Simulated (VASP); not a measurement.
Runs of VASP 6.6.1 on CoO. It takes space group Pm-3m (No. 221, cubic). The conventional cell has a = 2.571 Å, b = 2.571 Å, c = 2.571 Å, α = 90.00°, β = 90.00°, γ = 90.00°. Co (site symmetry m-3m) has 8 O at 2.23 Å and 6 Co at 2.57 Å within 2.9 Å. Within 2.9 Å of O (site symmetry m-3m) lie 8 Co at 2.23 Å and 6 O at 2.57 Å. 

| level | potentials or basis | k mesh | cutoff (eV) | smearing | grid for exact exchange (PRECFOCK) | share of exact exchange | screening parameter | gap on the mesh (eV) | pressure (GPa) | moment (μB) |
| --- | --- | --- | --- | --- | --- | --- | --- | --- | --- | --- |
| r2SCAN | VASP PAW PBE potentials, release 64 (Co, O) | 9 × 9 × 9 | 660 | methfessel-paxton 0.1 eV | - | - | - | 0.78 | (c) | 3.00 |
| PBE | VASP PAW PBE potentials, release 64 (Co_sv, O) | 10 × 10 × 10 | 700 | fermi-dirac 0.05 eV | - | - | - | none | 10.5 | 3.00 |
| PBEsol-based global hybrid with 25 % exact exchange | VASP PAW PBE potentials, release 64 (Co, O) | 5 × 5 × 5 | 520 | fermi-dirac 0.05 eV | Normal | 0.25 | - | 4.11 | 4.9 | 3.00 |
| PBEsol-based screened hybrid with 25 % exact exchange | VASP PAW PBE potentials, release 64 (Co, O) | 5 × 5 × 5 | 520 | fermi-dirac 0.05 eV | Normal | 0.25 | 0.207 1/Å | 3.33 | (b) | 3.00 |
| PBE-based screened hybrid with 25 % exact exchange | VASP PAW PBE potentials, release 64 (Co, O) | 5 × 5 × 5 | 520 | fermi-dirac 0.05 eV | Normal | 0.25 | 0.3 1/Å | (a) | 13.3 | 3.00 |

Alike in all rows: task single point; spin collinear, ferromagnetic start; cell as given.

Task: Fill in the values left out.

Result: (a) 3.15; (b) 5.3; (c) 11.5.

Caveats: some runs use coarse meshes; a cell with one magnetic atom can't hold antiferromagnetic order, which such compounds often take; the PAW data sets were made with another functional, which shifts forces and pressure a little (at least some runs); an odd mesh through Γ misses points on the zone boundary, where band edges can lie (at least some runs); the cell stands under pressure (at least some runs); semilocal functionals often make such compounds metallic where correlation or magnetic order opens a gap, which also shifts bond lengths (at least some runs).

A gap of «none» marks levels without a gap at the run's occupations.

The runs don't all hold the same shells in valence.

Time and hardware: 5 timed runs behind this (inputs of 2 atoms) needed 92 s to 13 min of wall time each (median 11 min), on one MPI rank of various Intel Xeon processors. For example: PBE single point, 92 s; r2SCAN single point, 1.7 min. Launch command: `mpirun -np 1 vasp_std > vasp.out`. This isn't a like-for-like benchmark. The hosts were shared with other jobs, which can slow a run.
